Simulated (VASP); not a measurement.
# FeB17N18 (a cell with a defect) in VASP: relaxation of the atoms with PBE

Aim: the relaxation of the atoms of FeB17N18 (a cell with a defect) with PBE.

Program: VASP 6.6.1. These are calculated values, not measurements. Logs are shortened: lines on timing, memory, paths and dates and some standing lists are left out, and cuts for length are marked.

**1. The cell of the first run**

The cell holds a defect, 36 atoms: a = 7.505 Å, b = 7.505 Å, c = 7.369 Å, α = 90.00°, β = 90.00°, γ = 120.00°.

**2. Relaxation of the atoms, PBE, collinear spin, ferromagnetic start**

INCAR reads:

```
PREC = Accurate
ENCUT = 520
EDIFF = 1E-7
ISMEAR = -1
SIGMA = 0.01
LREAL = Auto
LASPH = T
NELM = 150
ALGO = Normal
ISIF = 2
LWAVE = F
LCHARG = F
ISPIN = 2
MAGMOM = 5 0 0 0 0 0 0 0 0 0 0 0 0 0 0 0 0 0 0 0 0 0 0 0 0 0 0 0 0 0 0 0 0 0 0 0
LORBIT = 11
LMAXMIX = 4
GGA = PE
IBRION = 2
NSW = 60
EDIFFG = -0.03
LUSENCCL = F
```

KPOINTS reads:

```
regular mesh
0
Gamma
  3 3 3
```

POSCAR reads:

```
FeB17N18
1.0
    7.5049186035      0.0000000000      0.0000000000
   -3.7524593018      6.4994501639      0.0000000000
    0.0000000000      0.0000000000      7.3693201700
Fe B N
1 17 18
Direct
    0.2222222222      0.1111111111      0.7500000000
    0.2222222222      0.4444444444      0.7500000000
    0.2222222222      0.7777777778      0.7500000000
    0.5555555556      0.1111111111      0.7500000000
    0.5555555556      0.4444444444      0.7500000000
    0.5555555556      0.7777777778      0.7500000000
    0.8888888889      0.1111111111      0.7500000000
    0.8888888889      0.4444444444      0.7500000000
    0.8888888889      0.7777777778      0.7500000000
    0.1111111111      0.2222222222      0.2500000000
    0.1111111111      0.5555555556      0.2500000000
    0.1111111111      0.8888888889      0.2500000000
    0.4444444444      0.2222222222      0.2500000000
    0.4444444444      0.5555555556      0.2500000000
    0.4444444444      0.8888888889      0.2500000000
    0.7777777778      0.2222222222      0.2500000000
    0.7777777778      0.5555555556      0.2500000000
    0.7777777778      0.8888888889      0.2500000000
    0.0000000000      0.0000000000      0.7500000000
    0.0000000000      0.3333333333      0.7500000000
    0.0000000000      0.6666666667      0.7500000000
    0.3333333333      0.0000000000      0.7500000000
    0.3333333333      0.3333333333      0.7500000000
    0.3333333333      0.6666666667      0.7500000000
    0.6666666667      0.0000000000      0.7500000000
    0.6666666667      0.3333333333      0.7500000000
    0.6666666667      0.6666666667      0.7500000000
    0.0000000000      0.0000000000      0.2500000000
    0.0000000000      0.3333333333      0.2500000000
    0.0000000000      0.6666666667      0.2500000000
    0.3333333333      0.0000000000      0.2500000000
    0.3333333333      0.3333333333      0.2500000000
    0.3333333333      0.6666666667      0.2500000000
    0.6666666667      0.0000000000      0.2500000000
    0.6666666667      0.3333333333      0.2500000000
    0.6666666667      0.6666666667      0.2500000000
```

Potentials or basis: VASP PAW PBE potentials, release 64 (Fe, B, N).

Launch:

```bash
$ cat potpaw_PBE.64/Fe/POTCAR potpaw_PBE.64/B/POTCAR potpaw_PBE.64/N/POTCAR > POTCAR
$ mpirun -np 1 vasp_std > vasp.out
```

OUTCAR:

```text
PREC = Accurate
   ENCUT = 520
   EDIFF = 1E-7
   ISMEAR = -1
   LREAL = Auto
   LASPH = T
   NELM = 150
   ISIF = 2
   ISPIN = 2
   LORBIT = 11
   GGA = PE
   IBRION = 2
   NSW = 60
   EDIFFG = -0.03

 ion  position               nearest neighbor table
   1  0.222  0.111  0.750-  23 1.44  19 1.44  22 1.44   9 2.50   2 2.50   3 2.50   7 2.50   5 2.50
                             4 2.50
   2  0.222  0.444  0.750-  20 1.44  23 1.44  24 1.44   1 2.50
   3  0.222  0.778  0.750-  22 1.44  21 1.44  24 1.44   1 2.50
   4  0.556  0.111  0.750-  26 1.44  25 1.44  22 1.44   1 2.50
   5  0.556  0.444  0.750-  26 1.44  27 1.44  23 1.44   1 2.50
   6  0.556  0.778  0.750-  25 1.44  27 1.44  24 1.44
   7  0.889  0.111  0.750-  20 1.44  25 1.44  19 1.44   1 2.50
   8  0.889  0.444  0.750-  26 1.44  20 1.44  21 1.44
   9  0.889  0.778  0.750-  19 1.44  27 1.44  21 1.44   1 2.50
  10  0.111  0.222  0.250-  28 1.44  32 1.44  29 1.44
  11  0.111  0.556  0.250-  33 1.44  30 1.44  29 1.44
  12  0.111  0.889  0.250-  30 1.44  31 1.44  28 1.44
  13  0.444  0.222  0.250-  31 1.44  32 1.44  35 1.44
  14  0.444  0.556  0.250-  33 1.44  32 1.44  36 1.44
  15  0.444  0.889  0.250-  33 1.44  31 1.44  34 1.44
[... 19 lines left out ...]
  35  0.667  0.333  0.250-  16 1.44  17 1.44  13 1.44
  36  0.667  0.667  0.250-  18 1.44  17 1.44  14 1.44

  LATTYP: Found a hexagonal cell.
 ALAT       =     7.5049186035
 C/A-ratio  =     0.9819320581

  Lattice vectors:

 A1 = (   7.5049186035,   0.0000000000,   0.0000000000)
 A2 = (  -3.7524593018,   6.4994501639,   0.0000000000)
 A3 = (   0.0000000000,   0.0000000000,   7.3693201700)

Analysis of symmetry for initial positions (statically):
=====================================================================
 Subroutine PRICEL returns:
 Original cell was already a primitive cell.

 Routine SETGRP: Setting up the symmetry group for a
 hexagonal supercell.

 Subroutine GETGRP returns: Found 12 space group operations
 (whereof  2 operations were pure point group operations)
 out of a pool of 24 trial point group operations.

The static configuration has the point symmetry C_1h.
 The point group associated with its full space group is D_3h.

Analysis of symmetry for dynamics (positions and initial velocities):
=====================================================================
 Subroutine PRICEL returns:
 Original cell was already a primitive cell.

 Routine SETGRP: Setting up the symmetry group for a
 hexagonal supercell.

 Subroutine GETGRP returns: Found 12 space group operations
 (whereof  2 operations were pure point group operations)
 out of a pool of 24 trial point group operations.

The dynamic configuration has the point symmetry C_1h.
 The point group associated with its full space group is D_3h.

Analysis of structural, dynamic, and magnetic symmetry:
=====================================================================
 Subroutine PRICEL returns:
 Original cell was already a primitive cell.

 Routine SETGRP: Setting up the symmetry group for a
 hexagonal supercell.

 Subroutine GETGRP returns: Found 12 space group operations
 (whereof  2 operations were pure point group operations)
 out of a pool of 24 trial point group operations.

The overall configuration has the point symmetry C_1h.
 The point group associated with its full space group is D_3h.

 Subroutine INISYM returns: Found 12 space group operations
 (whereof  2 operations are pure point group operations),
 and found     1 'primitive' translations

----------------------------------------------------------------------------------------

                                     Primitive cell

  volume of cell :     359.4596

  direct lattice vectors                    reciprocal lattice vectors
     7.504918604  0.000000000  0.000000000     0.133245949  0.076929584 -0.000000000
    -3.752459302  6.499450164  0.000000000     0.000000000  0.153859169  0.000000000
     0.000000000  0.000000000  7.369320170     0.000000000 -0.000000000  0.135697727

  length of vectors
     7.504918604  7.504918603  7.369320170     0.153859169  0.153859169  0.135697727

  position of ions in fractional coordinates (direct lattice)
     0.222222222  0.111111111  0.750000000
     0.222222222  0.444444444  0.750000000
[... 117 lines left out ...]
   PREC   = accura    normal or accurate (medium, high low for compatibility)
   ISTART =      0    job   : 0-new  1-cont  2-samecut
   ICHARG =      2    charge: 1-file 2-atom 10-const
   ISPIN  =      2    spin polarized calculation?
   LNONCOLLINEAR =      F non collinear calculations
   LSORBIT =      F    spin-orbit coupling
   LASPH  =      T    aspherical Exc in radial PAW
   ENCUT  =  520.0 eV  38.22 Ry    6.18 a.u.  13.95 13.95 13.70*2*pi/ulx,y,z
   NELM   =    150;   NELMIN=  2; NELMDL= -5     # of ELM steps
   EDIFF  = 0.1E-06   stopping-criterion for ELM
   LREAL  =      T    real-space projection
   EDIFFG = -.3E-01   stopping-criterion for IOM
   NSW    =     60    number of steps for IOM
   IBRION =      2    ionic relax: 0-MD 1-quasi-New 2-CG
   NFREE  =      1    steps in history (QN), initial steepest desc. (CG)
   ISIF   =      2    stress and relaxation
   ISYM   =      2    0-nonsym 1-usesym 2-fastsym
   POTIM  = 0.5000    time-step for ionic-motion
   TEBEG  =    0.0;   TEEND  =   0.0 temperature during run
   PSTRESS=    0.0 pullay stress
   NELECT =     149.0000    total number of electrons
   NUPDOWN=      -1.0000    fix difference up-down
   EMIN   =  10.00;   EMAX   =-10.00  energy-range for DOS
   EFERMI =   0.00;   METHOD = LEGACY
   ISMEAR =    -1;   SIGMA  =   0.01  broadening in eV -4-tet -1-fermi 0-gaus
   EFERMI_NEDOS =   21; number of points for ismear=-14 and -15
   IALGO  =     38    algorithm
   IMIX   =      4    mixing-type and parameters
     AMIX     =   0.40;   BMIX     =  1.00
     AMIX_MAG =   1.60;   BMIX_MAG =  1.00
  volume/ion in A,a.u.               =       9.98        67.38
  Fermi-wavevector in a.u.,A,eV,Ry     =   1.220638  2.306671 20.272100  1.489957
  Thomas-Fermi vector in A             =   2.355848
   LORBIT       =     11    0 simple, 1 ext, 2 COOP (PROOUT), +10 PAW based schemes
   GGA     = PE    functional components
   LHFCALC =     F    Hartree Fock is set to
   AEXX    =    0.0000 exact exchange contribution
   IVDW    =     0    specifies the selected vdW correction
   LEPSILON=     F    determine dielectric tensor
   LRPA    =     F    only Hartree local field effects (RPA)
 conjugate gradient relaxation of ions
 spin polarized calculation
  energy-cutoff  :      520.00
  volume of cell :      359.46
 maximum number of plane-waves:      9684
 NGX is ok and might be reduce to    56

--------------------------------------- Ionic step        1  -------------------------------------------

 number of electron     148.9999981 magnetization       1.0000484

 Free energy of the ion-electron system (eV)
  ---------------------------------------------------
  ext. energy  EPLUGINS =         0.00000000
  ---------------------------------------------------
  free energy    TOTEN  =      -303.99333908 eV

  energy without entropy =     -303.99026905  energy(sigma->0) =     -303.99180406

------------------------ aborting loop because EDIFF is reached ----------------------------------------

  FORCE on cell =-STRESS in cart. coord.  units (eV):
  Direction    XX          YY          ZZ          XY          YZ          ZX
  --------------------------------------------------------------------------------------
  -------------------------------------------------------------------------------------
  Total       52.5308070     52.5308070      3.2454563     -0.0000000      0.0000000     -0.0000000
  in kB      234.1394669    234.1394669     14.4655954     -0.0000000      0.0000000     -0.0000000
  external PRESSURE =     160.9148431 kB  Pullay stress =       0.0000000 kB
[... 191 lines left out ...]
  FREE ENERGIE OF THE ION-ELECTRON SYSTEM (eV)
  ---------------------------------------------------
  free  energy   TOTEN  =      -309.1453237085 eV

  energy  without entropy=     -309.1437743759  energy(sigma->0) =     -309.14454904

[... ionic steps 4 to 8 ...]

--------------------------------------- Ionic step        9  -------------------------------------------

 number of electron     148.9999977 magnetization       2.9999998

------------------------ aborting loop because EDIFF is reached ----------------------------------------
[... 135 lines left out ...]
--------------------------------------- Ionic step       11  -------------------------------------------

 number of electron     148.9999977 magnetization       2.9999998

 Free energy of the ion-electron system (eV)
  ---------------------------------------------------
  ext. energy  EPLUGINS =         0.00000000
  ---------------------------------------------------
  free energy    TOTEN  =      -309.56976062 eV

  energy without entropy =     -309.56793165  energy(sigma->0) =     -309.56884614

 E-fermi :   3.4970     XC(G=0):  -9.5028

 val. band max:        3.4941437637   @ k =   0.3333   0.3333   0.0000
 cond. band min:       3.4970276555   @ k =   0.3333   0.3333   0.3333
 fundamental gap:      0.0028838918
 Fermi energy:         3.4969748980

 spin component 1

 k-point     1 :       0.0000    0.0000    0.0000
  band No.  band energies     occupation
      1     -16.4023      1.00000
      2     -16.0101      1.00000
      3     -14.7306      1.00000
      4     -14.7305      1.00000
      5     -14.5750      1.00000
      6     -14.2422      1.00000
[... 523 lines left out ...]
     85       8.0454      0.00000
     86       8.0830      0.00000
 Fermi energy:         3.4969748980

 spin component 2

 k-point     1 :       0.0000    0.0000    0.0000
  band No.  band energies     occupation
      1     -16.3556      1.00000
      2     -16.0090      1.00000
      3     -14.6740      1.00000
      4     -14.6740      1.00000
      5     -14.5604      1.00000
      6     -14.1977      1.00000
[... 523 lines left out ...]
     85       8.0581      0.00000
     86       8.1066      0.00000
 [bands above 86 left out]

------------------------ aborting loop because EDIFF is reached ----------------------------------------

  FORCE on cell =-STRESS in cart. coord.  units (eV):
  Direction    XX          YY          ZZ          XY          YZ          ZX
  --------------------------------------------------------------------------------------
  -------------------------------------------------------------------------------------
  Total       42.4599630     42.4599630      3.4568703     -0.0000000     -0.0000000      0.0000000
  in kB      189.2518631    189.2518631     15.4079067     -0.0000000     -0.0000000      0.0000000
  external PRESSURE =     131.3038776 kB  Pullay stress =       0.0000000 kB
[... 51 lines left out ...]
  FREE ENERGIE OF THE ION-ELECTRON SYSTEM (eV)
  ---------------------------------------------------
  free  energy   TOTEN  =      -309.5697606205 eV

  energy  without entropy=     -309.5679316503  energy(sigma->0) =     -309.56884614

 reached required accuracy - stopping structural energy minimisation

 total charge

# of ion       s       p       d       tot
------------------------------------------
    1        0.714   0.808   6.514   8.036
    2        0.772   1.522   0.000   2.294
    3        0.772   1.522   0.000   2.294
    4        0.772   1.522   0.000   2.294
    5        0.772   1.522   0.000   2.294
    6        0.752   1.449   0.000   2.201
[... 28 lines left out ...]
   35        1.226   2.797   0.000   4.023
   36        1.226   2.798   0.000   4.024
--------------------------------------------------
tot         35.783  76.250   6.514 118.546

 magnetization (x)

# of ion       s       p       d       tot
------------------------------------------
    1        0.011   0.084   2.308   2.403
    2        0.004   0.020   0.000   0.024
    3        0.004   0.020   0.000   0.024
    4        0.004   0.020   0.000   0.024
    5        0.004   0.020   0.000   0.024
    6        0.001   0.016   0.000   0.017
[... 28 lines left out ...]
   35       -0.000   0.000   0.000   0.000
   36       -0.000   0.000   0.000   0.000
--------------------------------------------------
tot          0.042   0.341   2.308   2.691
```

Wall time 31 min (1 × NVIDIA H100 80GB with 1 thread of AMD EPYC 7R13 (Zen 3), shared host); peak memory 1.6 GiB.

Results:

| Item | Value |
| --- | --- |
| Free energy | -309.5698 eV |
| Energy gained by relaxing | 154.9 meV/atom |
| Ionic steps | 11 |
| Pressure after relaxing | 13.1 GPa |
| Largest force after relaxing | 0.024 eV/Å |
| Band gap on the k mesh | zero (filled and empty bands overlap) |
| Net moment | 3.00 μB per cell |
| Site moments | Fe +2.40; B +0.02, +0.00, -0.00 (each value once); N +0.04, -0.00, +0.00 (each value once) μB |
| Valence electrons inside the program's atomic spheres | Fe 8.04; B 2.29, 2.20, 2.21, 2.18 (each value once); N 4.06, 4.03, 4.08, 4.02 (each value once) |

Forces on the atoms (eV/Å):
```
Fe   0.000  0.000  0.000
B    0.020  0.014  0.000
B    0.022  0.011  0.000
B    0.002 -0.024  0.000
B   -0.020  0.014  0.000
B    0.000  0.000  0.000
B   -0.002 -0.024  0.000
B    0.000  0.000  0.000
B   -0.022  0.011  0.000
B    0.006 -0.004  0.000
B   -0.003 -0.002  0.000
B    0.000  0.007  0.000
B   -0.006 -0.004  0.000
B    0.000 -0.010  0.000
B   -0.009  0.005  0.000
B    0.000  0.004  0.000
B    0.003 -0.002  0.000
B    0.009  0.005  0.000
N    0.003  0.002  0.000
N    0.006 -0.003  0.000
N    0.000  0.007  0.000
N   -0.003  0.002  0.000
N    0.000 -0.004  0.000
N    0.000  0.000  0.000
N    0.000  0.000  0.000
N   -0.006 -0.003  0.000
N    0.000  0.000  0.000
N   -0.005 -0.003  0.000
N   -0.004  0.002  0.000
N    0.000 -0.004  0.000
N    0.005 -0.003  0.000
N    0.000  0.006  0.000
N    0.001  0.001  0.000
N    0.000 -0.001  0.000
N    0.004  0.002  0.000
N   -0.001  0.001  0.000
```

The path:
| step | energy change (eV) | largest force (eV/Å) | pressure (GPa) |
| --- | --- | --- | --- |
| 1 | 0.0000 | 17.9221 | 16.09 |
| 2 | 13.5449 | 15.8706 | 22.30 |
| 3 | -5.1520 | 3.0121 | 13.41 |
| 4 | -5.2195 | 2.8319 | 13.43 |
| 5 | -5.2250 | 2.7606 | 13.45 |
| 6 | -4.2866 | 5.4461 | 13.88 |
| 7 | -5.5543 | 0.6111 | 13.16 |
| 8 | -5.5553 | 0.7045 | 13.13 |
| 9 | -5.5762 | 0.0648 | 13.13 |
| 10 | -5.5761 | 0.0824 | 13.13 |
| 11 | -5.5764 | 0.0244 | 13.13 |

Final structure:
```
Fe B N
1.0
     7.50492    0.00000    0.00000
    -3.75246    6.49945    0.00000
     0.00000    0.00000    7.36932
Fe B N
1 17 18
Cartesian
  1.2508 0.7222 5.5270
  -0.0338 2.9334 5.5270
  -1.2290 5.0034 5.5270
  3.8081 0.7291 5.5270
  2.5355 2.9334 5.5270
  1.2508 5.0551 5.5270
  6.1984 0.7291 5.5270
  5.0033 2.8886 5.5270
  3.7306 5.0034 5.5270
  0.0013 1.4435 1.8423
  -1.2508 3.6108 1.8423
  -2.5016 5.7788 1.8423
  2.5003 1.4435 1.8423
  1.2508 3.6099 1.8423
  -0.0007 5.7777 1.8423
  5.0033 1.4443 1.8423
  3.7524 3.6108 1.8423
  2.5024 5.7777 1.8423
  3.5453 6.3798 5.5270
  6.2469 2.1707 5.5270
  5.0033 4.3246 5.5270
  -1.0437 6.3798 5.5270
  1.2508 2.4057 5.5270
  0.0064 4.3367 5.5270
  1.2508 6.4921 5.5270
  3.7597 2.1707 5.5270
  2.4953 4.3367 5.5270
  3.7522 6.4993 1.8423
  -1.2506 2.1664 1.8423
  -2.5016 4.3332 1.8423
  -1.2505 6.4993 1.8423
  1.2508 2.1668 1.8423
  0.0000 4.3330 1.8423
  5.0033 0.0000 1.8423
  3.7522 2.1664 1.8423
  2.5017 4.3330 1.8423
```

Levels at points of the mesh, in eV from the Fermi level:
Spin up:
```csv
k point,band 72,band 73,band 74,band 75,band 76,band 77,band 78,band 79,band 80,band 81
"(0.00, 0.00, 0.00)",-1.84,-1.52,-1.09,-1.09,0.47,0.47,2.47,2.80,2.80,2.98
```
Spin down:
| k point | band 69 | band 70 | band 71 | band 72 | band 73 | band 74 | band 75 | band 76 | band 77 | band 78 |
| --- | --- | --- | --- | --- | --- | --- | --- | --- | --- | --- |
| (0.00, 0.00, 0.00) | -2.43 | -2.43 | -1.72 | -1.72 | -0.47 | 0.92 | 0.92 | 1.79 | 1.79 | 2.62 |

With open d or f shells a metallic result of PBE can be an artefact of self-interaction; +U or a hybrid may open a gap.
